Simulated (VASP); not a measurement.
A run of VASP 6.6.1:

File INCAR:

```
SYSTEM = As
PREC = Accurate
ENCUT = 600
EDIFF = 1E-7
ISMEAR = 0
SIGMA = 0.05
LREAL = .False.
LASPH = .True.
NELM = 80
ALGO = Normal
ISIF = 3
LWAVE = .False.
LCHARG = .False.
IBRION = 2
NSW = 80
EDIFFG = -0.01
```

Contents of KPOINTS:

```
Automatic mesh
0
Gamma
  14 14 14
  0 0 0
```

The input POSCAR:

```
As
1.0
    1.8797500000      1.0852741685      3.4857666667
   -1.8797500000      1.0852741685      3.4857666667
    0.0000000000     -2.1705483370      3.4857666667
As
2
Direct
    0.2275400000      0.2275400000      0.2275400000
    0.7724600000      0.7724600000      0.7724600000
```

Potentials or basis: VASP PAW LDA potentials, release 64 (As).

Run with:

```console
$ cat potpaw_LDA.64/As/POTCAR > POTCAR
$ mpirun -np 1 vasp_std > vasp.out
```

Hardware: 1 thread of AMD EPYC 9R45 96-Core Processor (Zen 5), with other jobs on the host.

Problem. Estimate the wall time of this run.

Solution. Run time: 5.4 min on 1 thread of AMD EPYC 9R45 96-Core Processor (Zen 5), with other jobs on the host, peak memory 0.24 GiB. Counts: scf iterations 59, k points 288, ion steps 9.
